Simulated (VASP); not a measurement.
A run of VASP 6.6.1 is set up as follows.

INCAR

```
ALGO = Normal
EDIFF = 1E-6
ENCUT = 700
GGA = PE
GGA_COMPAT = F
ISIF = 2
ISMEAR = -1
ISPIN = 2
LASPH = T
LCHARG = F
LDAU = T
LDAUJ = 0 0
LDAUL = 2 -1
LDAUPRINT = 1
LDAUTYPE = 2
LDAUU = 3.32 0
LMAXMIX = 4
LORBIT = 11
LREAL = F
LWAVE = F
MAGMOM = 3 0
NBANDS = 22
NELM = 200
PREC = Accurate
SIGMA = 0.05
```

Contents of KPOINTS:

```
k-points
0
Gamma
  14 14 14
```

Contents of POSCAR:

```
CoO
1.0
    0.0000000000      2.3192549574      2.3192549574
    2.3192549574      0.0000000000      2.3192549574
    2.3192549574      2.3192549574      0.0000000000
Co O
1 1
Direct
    0.0000000000      0.0000000000      0.0000000000
    0.2500000000      0.2500000000      0.2500000000
```

Potentials or basis: VASP PAW PBE potentials, release 64 (Co_sv, O).

Launch:

```sh
$ cat potpaw_PBE.64/Co_sv/POTCAR potpaw_PBE.64/O/POTCAR > POTCAR
$ mpirun -np 1 vasp_std > vasp.out
```

**Question.** Predict the site moments.

**Answer.** Co +2.62; O +0.18 μB.

**Question.** Predict the net moment.

**Answer.** 3.00 μB per cell.

**Question.** Estimate the pressure.

**Answer.** -1.2 GPa.

**Question.** What does it give for the band gap on the k mesh?

**Answer.** 0.41 eV.

Eigenvalues of the final occupation matrices:
```csv
site,spin,trace,eigenvalues
site 1 d,1,4.65,0.92 0.92 0.93 0.93 0.93
site 1 d,2,2.06,0.08 0.08 0.08 0.90 0.90
```

Caveat: a cell with one magnetic atom can't hold antiferromagnetic order, which such compounds often take. A k mesh can miss the band edges.

The PBE+U single point behind this (2 atoms in its input) took 6.6 min on one MPI rank of AMD EPYC 7R43 (Zen 3). The host was shared, so the time is rough.
